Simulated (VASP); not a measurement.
# Fe (P6_3/mmc) in VASP: further runs

The runs below take Fe through single point, with PBEsol.

Everything below comes from runs of VASP 6.6.1. Logs are shortened: lines on timing, memory, paths and dates and some standing lists are left out, and cuts for length are marked.

### 1 The cell of the first run

It takes space group P6_3/mmc (No. 194, hexagonal). Conventional cell: a = 2.347 Å, b = 2.347 Å, c = 3.797 Å, α = 90.00°, β = 90.00°, γ = 120.00°. Within 3.1 Å of Fe (site symmetry -6m2) lie 12 Fe at 2.33 to 2.35 Å.

This isn't the form of Fe at room conditions, which is bcc.

### 2 Single point, PBEsol

File POSCAR:

```
Fe
1.0
    2.3470000000      0.0000000000      0.0000000000
   -1.1735000000      2.0325616227      0.0000000000
    0.0000000000      0.0000000000      3.7970000000
Fe
2
Direct
    0.3333333333      0.6666666667      0.2500000000
    0.6666666667      0.3333333333      0.7500000000
```

File INCAR.step1:

```
SYSTEM = Fe
PREC = Accurate
ENCUT = 520
EDIFF = 1E-7
ISMEAR = -1
SIGMA = 0.1
LREAL = .FALSE.
LASPH = .TRUE.
NELM = 100
ALGO = Normal
ISIF = 2
LWAVE = .FALSE.
LCHARG = .TRUE.
LMAXMIX = 4
GGA = PS
NBANDS = 15
```

File KPOINTS.step1:

```
Automatic mesh
0
G
  14 14 8
  0 0 0
```

File INCAR.step2:

```
SYSTEM = Fe
PREC = Accurate
ENCUT = 520
EDIFF = 1E-7
ISMEAR = -5
SIGMA = 0.1
LREAL = .FALSE.
LASPH = .TRUE.
NELM = 100
ALGO = Normal
ISIF = 2
LWAVE = .FALSE.
LCHARG = .FALSE.
LMAXMIX = 4
GGA = PS
LORBIT = 11
NBANDS = 15
NEDOS = 1001
ICHARG = 11
```

File KPOINTS.step2:

```
Automatic mesh
0
G
  21 21 12
  0 0 0
```

Potentials or basis: VASP PAW PBE potentials, release 64 (Fe).

Launch:

```bash
$ cat potpaw_PBE.64/Fe/POTCAR > POTCAR
$ cp INCAR.step1 INCAR
$ cp KPOINTS.step1 KPOINTS
$ mpirun -np 1 vasp_std > vasp.out
$ cp INCAR.step2 INCAR
$ cp KPOINTS.step2 KPOINTS
$ mpirun -np 1 vasp_std > vasp.out
```

OUTCAR:

```text
SYSTEM = Fe
   PREC = Accurate
   ENCUT = 520
   EDIFF = 1E-7
   ISMEAR = -5
   LREAL = .FALSE.
   LASPH = .TRUE.
   NELM = 100
   ISIF = 2
   GGA = PS
   LORBIT = 11
   ICHARG = 11

 ion  position               nearest neighbor table
   1  0.333  0.667  0.250-   2 2.33   2 2.33   2 2.33   2 2.33   2 2.33   2 2.33
   2  0.667  0.333  0.750-   1 2.33   1 2.33   1 2.33   1 2.33   1 2.33   1 2.33

  LATTYP: Found a hexagonal cell.
 ALAT       =     2.3470000000
 C/A-ratio  =     1.6178099702

  Lattice vectors:

 A1 = (   2.3470000000,   0.0000000000,   0.0000000000)
 A2 = (  -1.1735000000,   2.0325616227,   0.0000000000)
 A3 = (   0.0000000000,   0.0000000000,   3.7970000000)

Analysis of symmetry for initial positions (statically):
=====================================================================
 Subroutine PRICEL returns:
 Original cell was already a primitive cell.

 Routine SETGRP: Setting up the symmetry group for a
 hexagonal supercell.

 Subroutine GETGRP returns: Found 24 space group operations
 (whereof 12 operations were pure point group operations)
 out of a pool of 24 trial point group operations.

The static configuration has the point symmetry D_3d.
 The point group associated with its full space group is D_6h.

Analysis of symmetry for dynamics (positions and initial velocities):
=====================================================================
 Subroutine PRICEL returns:
 Original cell was already a primitive cell.

 Routine SETGRP: Setting up the symmetry group for a
 hexagonal supercell.

 Subroutine GETGRP returns: Found 24 space group operations
 (whereof 12 operations were pure point group operations)
 out of a pool of 24 trial point group operations.

The dynamic configuration has the point symmetry D_3d.
 The point group associated with its full space group is D_6h.

 Subroutine INISYM returns: Found 24 space group operations
 (whereof 12 operations are pure point group operations),
 and found     1 'primitive' translations

----------------------------------------------------------------------------------------

                                     Primitive cell

  volume of cell :      18.1133

  direct lattice vectors                    reciprocal lattice vectors
     2.347000000  0.000000000  0.000000000     0.426075841  0.245995002  0.000000000
    -1.173500000  2.032561623  0.000000000     0.000000000  0.491990004  0.000000000
     0.000000000  0.000000000  3.797000000     0.000000000  0.000000000  0.263365815

  length of vectors
     2.347000000  2.347000000  3.797000000     0.491990004  0.491990004  0.263365815

  position of ions in fractional coordinates (direct lattice)
     0.333333333  0.666666667  0.250000000
     0.666666667  0.333333333  0.750000000

  ion indices of the primitive-cell ions
   primitive index   ion index
                 1           1
                 2           2

----------------------------------------------------------------------------------------

 KPOINTS: Automatic mesh

Automatic generation of k-mesh.
 Grid dimensions read from file:
 generate k-points for:   21   21   12

 Generating k-lattice:

  Cartesian coordinates                     Fractional coordinates (reciprocal lattice)
     0.020289326  0.011714048  0.000000000     0.047619048  0.000000000  0.000000000
     0.000000000  0.023428095  0.000000000     0.000000000  0.047619048  0.000000000
     0.000000000  0.000000000  0.021947151     0.000000000  0.000000000  0.083333333

  Length of vectors
     0.023428095  0.023428095  0.021947151

  Shift w.r.t. Gamma in fractional coordinates (k-lattice)
     0.000000000  0.000000000  0.000000000

 TETIRR: Found   5376 inequivalent tetrahedra from    31752

 Subroutine IBZKPT returns following result:
 ===========================================

 Found    336 irreducible k-points:

 Following reciprocal coordinates:
            Coordinates               Weight
  0.000000  0.000000  0.000000      1.000000
  0.047619 -0.000000  0.000000      6.000000
  0.095238 -0.000000  0.000000      6.000000
  0.142857  0.000000  0.000000      6.000000
  0.190476 -0.000000  0.000000      6.000000
  0.238095 -0.000000  0.000000      6.000000
[... 16 lines left out ...]
  0.142857  0.095238  0.000000     12.000000
  0.190476  0.095238  0.000000     12.000000
 [... further k-points ...]
   k-points           NKPTS =    336   k-points in BZ     NKDIM =    336   number of bands    NBANDS=     15
   number of dos      NEDOS =   1001   number of ions     NIONS =      2
   total plane-waves  NPLWV =   9072
   dimension x,y,z NGX =    18 NGY =   18 NGZ =   28
   dimension x,y,z NGXF=    36 NGYF=   36 NGZF=   56
   ions per type =               2
   NGX,Y,Z   is equivalent  to a cutoff of  12.75, 12.75, 12.26 a.u.
   NGXF,Y,Z  is equivalent  to a cutoff of  25.50, 25.50, 24.52 a.u.
 SYSTEM =  Fe
   PREC   = accura    normal or accurate (medium, high low for compatibility)
   ISTART =      0    job   : 0-new  1-cont  2-samecut
   ICHARG =     11    charge: 1-file 2-atom 10-const
   ISPIN  =      1    spin polarized calculation?
   LNONCOLLINEAR =      F non collinear calculations
   LSORBIT =      F    spin-orbit coupling
   LASPH  =      T    aspherical Exc in radial PAW
   ENCUT  =  520.0 eV  38.22 Ry    6.18 a.u.   4.36  4.36  7.06*2*pi/ulx,y,z
   NELM   =    100;   NELMIN=  2; NELMDL=  0     # of ELM steps
   EDIFF  = 0.1E-06   stopping-criterion for ELM
   LREAL  =      F    real-space projection
   EDIFFG = 0.1E-05   stopping-criterion for IOM
   NSW    =      0    number of steps for IOM
   IBRION =     -1    ionic relax: 0-MD 1-quasi-New 2-CG
   NFREE  =      0    steps in history (QN), initial steepest desc. (CG)
   ISIF   =      2    stress and relaxation
   ISYM   =      2    0-nonsym 1-usesym 2-fastsym
   POTIM  = 0.5000    time-step for ionic-motion
   TEBEG  =    0.0;   TEEND  =   0.0 temperature during run
   PSTRESS=    0.0 pullay stress
   NELECT =      16.0000    total number of electrons
   NUPDOWN=      -1.0000    fix difference up-down
   EMIN   =  10.00;   EMAX   =-10.00  energy-range for DOS
   EFERMI =   0.00;   METHOD = LEGACY
   ISMEAR =    -5;   SIGMA  =   0.10  broadening in eV -4-tet -1-fermi 0-gaus
   EFERMI_NEDOS =   21; number of points for ismear=-14 and -15
   IALGO  =     38    algorithm
   IMIX   =      4    mixing-type and parameters
     AMIX     =   0.40;   BMIX     =  1.00
     AMIX_MAG =   1.60;   BMIX_MAG =  1.00
  volume/ion in A,a.u.               =       9.06        61.12
  Fermi-wavevector in a.u.,A,eV,Ry     =   1.570781  2.968346 33.570383  2.467354
  Thomas-Fermi vector in A             =   2.672463
   LORBIT       =     11    0 simple, 1 ext, 2 COOP (PROOUT), +10 PAW based schemes
   GGA     = PS    functional components
   LHFCALC =     F    Hartree Fock is set to
   AEXX    =    0.0000 exact exchange contribution
   IVDW    =     0    specifies the selected vdW correction
   LEPSILON=     F    determine dielectric tensor
   LRPA    =     F    only Hartree local field effects (RPA)
 non-spin polarized calculation
 Fermi weights with tetrahedron method with Bloechl corrections
  energy-cutoff  :      520.00
  volume of cell :       18.11
 maximum number of plane-waves:       513
 NGX is ok and might be reduce to    18

 number of electron      15.9999993 magnetization

 Free energy of the ion-electron system (eV)
  ---------------------------------------------------
  ext. energy  EPLUGINS =         0.00000000
  ---------------------------------------------------
  free energy    TOTEN  =       -17.72940648 eV

  energy without entropy =      -17.72940648  energy(sigma->0) =      -17.72940648

 E-fermi :   8.1647     XC(G=0): -14.6571

 val. band max:        8.4134694943   @ k =   0.0000   0.0000   0.0000
 cond. band min:       8.1326194132   @ k =   0.4286   0.0476   0.5000
 fundamental gap:     -0.2808500811
 Fermi energy:         8.1646537170

 k-point     1 :       0.0000    0.0000    0.0000
  band No.  band energies     occupation
      1      -1.4877      2.00000
      2       2.4507      2.00000
      3       6.1720      2.00000
      4       6.2084      2.00000
      5       6.2084      2.00000
      6       6.7283      2.00000
      7       6.7283      2.00000
      8       7.2940      2.00000
      9       7.2940      2.00000
     10       8.4135      1.16214
     11       9.0149      0.00000
     12       9.0149      0.00000
     13      17.8469      0.00000
     14      31.3252      0.00000
     15      35.2246      0.00000

 k-point     2 :       0.0476   -0.0000    0.0000
  band No.  band energies     occupation
      1      -1.3927      2.00000
      2       2.5169      2.00000
      3       5.9930      2.00000
      4       6.2664      2.00000
      5       6.3659      2.00000
      6       6.6957      2.00000
      7       6.7798      2.00000
      8       7.2184      2.00000
      9       7.2537      2.00000
     10       7.7974      2.02075
     11       9.0336      0.00000
     12       9.7489      0.00000
     13      17.8483      0.00000
     14      31.0810      0.00000
     15      34.4514      0.00000
[... 365 lines left out ...]
      3       5.0635      2.00000
      4       5.1866      2.00000
      5       6.2972      2.00000
      6       6.4942      2.00000
      7       7.0224      2.00000
      8       7.1573      2.00000
      9       7.2879      2.00000
     10       7.7630      2.14856
     11       9.1931      0.00000
     12      13.5153      0.00000
     13      17.9389      0.00000
     14      26.3887      0.00000
     15      28.1318      0.00000

 k-point    24 :       0.1905    0.0952    0.0000
  band No.  band energies     occupation
      1       0.8830      2.00000
      2       3.6433      2.00000
      3       4.6645      2.00000
      4       4.8600      2.00000
      5       6.2292      2.00000
      6       6.2962      2.00000
      7       7.0055      2.00000
      8       7.3054      2.00000
      9       7.7312      2.15836
     10       8.2131      0.65231
     11       9.2305      0.00000
     12      14.6705      0.00000
     13      18.0121      0.00000
     14      24.3914      0.00000
     15      27.0326      0.00000

 [... further k-points ...]

------------------------ aborting loop because EDIFF is reached ----------------------------------------

  FORCE on cell =-STRESS in cart. coord.  units (eV):
  Direction    XX          YY          ZZ          XY          YZ          ZX
  --------------------------------------------------------------------------------------
  -------------------------------------------------------------------------------------
  Total        3.6796744      3.6796744      2.1106271      0.0000000      0.0000000      0.0000000
  in kB      325.4786944    325.4786944    186.6915611      0.0000000      0.0000000      0.0000000
  external PRESSURE =     279.2163166 kB  Pullay stress =       0.0000000 kB

 VOLUME and BASIS-vectors are now :
 -----------------------------------------------------------------------------
  energy-cutoff  :      520.00
  volume of cell :       18.11
      direct lattice vectors                 reciprocal lattice vectors
     2.347000000  0.000000000  0.000000000     0.426075841  0.245995002  0.000000000
    -1.173500000  2.032561623  0.000000000     0.000000000  0.491990004  0.000000000
     0.000000000  0.000000000  3.797000000     0.000000000  0.000000000  0.263365815

 POSITION                                       TOTAL-FORCE (eV/Angst)
 -----------------------------------------------------------------------------------
     -0.00000      1.35504      0.94925        -0.000000      0.000000      0.000000
      1.17350      0.67752      2.84775         0.000000     -0.000000      0.000000
 -----------------------------------------------------------------------------------
    total drift:                                0.000000     -0.000000     -0.000000

  FREE ENERGIE OF THE ION-ELECTRON SYSTEM (eV)
  ---------------------------------------------------
  free  energy   TOTEN  =       -17.7294064754 eV

  energy  without entropy=      -17.7294064754  energy(sigma->0) =      -17.72940648

 total charge

# of ion       s       p       d       tot
------------------------------------------
    1        0.603   0.776   6.473   7.852
    2        0.603   0.776   6.473   7.852
--------------------------------------------------
tot          1.206   1.552  12.946  15.704
```

It took 2 min on 1 thread of Intel Xeon 8259CL, shared host; peak memory 0.2 GiB.

Results:

| Quantity | Value |
| --- | --- |
| Valence electrons inside the program's atomic spheres | Fe 7.85 |

Caveat: the PAW data sets were made with another functional, which shifts forces and pressure a little; the run has no spin polarisation; tetrahedron occupations give inexact forces and stress in metals. Spin polarisation is off, so any magnetic state and its effect on volume and gap are missing.

### 3 Single point, PBEsol

POSCAR is that of step 2.

File INCAR.step1:

```
ALGO = Normal
EDIFF = 1E-7
ENCUT = 520
GGA = PS
ISIF = 2
ISMEAR = -1
LASPH = True
LCHARG = True
LMAXMIX = 4
LREAL = False
LWAVE = False
NBANDS = 15
NELM = 100
PREC = Accurate
SIGMA = 0.1
```

File KPOINTS.step1:

```
k-points
0
Gamma
  14 14 8
```

File INCAR.step2:

```
ALGO = Normal
EDIFF = 1E-7
ENCUT = 520
GGA = PS
ICHARG = 11
ISIF = 2
ISMEAR = -5
LASPH = True
LCHARG = False
LMAXMIX = 4
LORBIT = 11
LREAL = False
LWAVE = False
NEDOS = 2001
NELM = 100
PREC = Accurate
SIGMA = 0.1
```

File KPOINTS.step2:

```
k-points
0
Gamma
  21 21 12
```

Potentials or basis: VASP PAW PBE potentials, release 64 (Fe).

Launch:

```bash
$ cat potpaw_PBE.64/Fe/POTCAR > POTCAR
$ cp INCAR.step1 INCAR
$ cp KPOINTS.step1 KPOINTS
$ mpirun -np 1 vasp_std > vasp.out
$ cp INCAR.step2 INCAR
$ cp KPOINTS.step2 KPOINTS
$ mpirun -np 1 vasp_std > vasp.out
```

Run time: 1.9 min. Hardware: 1 thread of Intel Xeon 8259CL, shared host; peak memory 0.19 GiB.

It converged, with:

| Property | Result |
| --- | --- |
| Valence electrons inside the program's atomic spheres | Fe 7.85 |

Levels at points of the mesh, in eV from the Fermi level:
| k point | band 6 | band 7 | band 8 | band 9 | band 10 | band 11 |
| --- | --- | --- | --- | --- | --- | --- |
| (0.00, 0.00, 0.00) | -1.44 | -1.44 | -0.87 | -0.87 | 0.25 | 0.85 |
| (0.00, 0.00, 0.50) | -2.05 | -2.05 | -2.05 | 0.38 | 0.38 | 0.38 |

Caveat: the PAW data sets were made with another functional, which shifts forces and pressure a little; the run has no spin polarisation; tetrahedron occupations give inexact forces and stress in metals. Spin polarisation is off, so any magnetic state and its effect on volume and gap are missing.
